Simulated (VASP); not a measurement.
A run of VASP 6.6.1:

The input INCAR:

```
SYSTEM = Hf4Si
PREC = Accurate
ENCUT = 500
EDIFF = 1E-6
ISMEAR = 0
SIGMA = 0.2
LREAL = .FALSE.
LASPH = .TRUE.
NELM = 120
ALGO = Normal
ISIF = 2
LWAVE = .FALSE.
LCHARG = .FALSE.
GGA = PE
NBANDS = 30
GGA_COMPAT = .FALSE.
KPAR = 8
```

The input KPOINTS:

```
Automatic mesh
0
G
  6 6 6
  0 0 0
```

File POSCAR:

```
Hf4Si
1.0
    1.5964267703      0.9216974272     11.9015379825
   -1.5964267703      0.9216974272     11.9015379825
    0.0000000000     -1.8433948495     11.9015379829
Hf Si
4 1
Direct
    0.3930403038      0.3930403038      0.3930403038
    0.7961957853      0.7961957853      0.7961957853
    0.2038042147      0.2038042147      0.2038042147
    0.6069596962      0.6069596962      0.6069596962
    0.0000000000      0.0000000000      0.0000000000
```

Potentials or basis: VASP PAW PBE potentials, release 64 (Hf_pv, Si).

Command:

```sh
$ cat potpaw_PBE.64/Hf_pv/POTCAR potpaw_PBE.64/Si/POTCAR > POTCAR
$ mpirun -np 8 vasp_std > vasp.out
```

Hardware: 8 MPI ranks on Intel(R) Xeon(R) Platinum 8259CL CPU @ 2.50GHz (Skylake/Cascade Lake) (shared host).

**Question.** How long does it take, and how much memory?

**Answer.** Run time: 8.4 min on 8 MPI ranks on Intel(R) Xeon(R) Platinum 8259CL CPU @ 2.50GHz (Skylake/Cascade Lake) (shared host), peak memory 1.3 GiB a rank. Counts: scf iterations 16, k points 32.
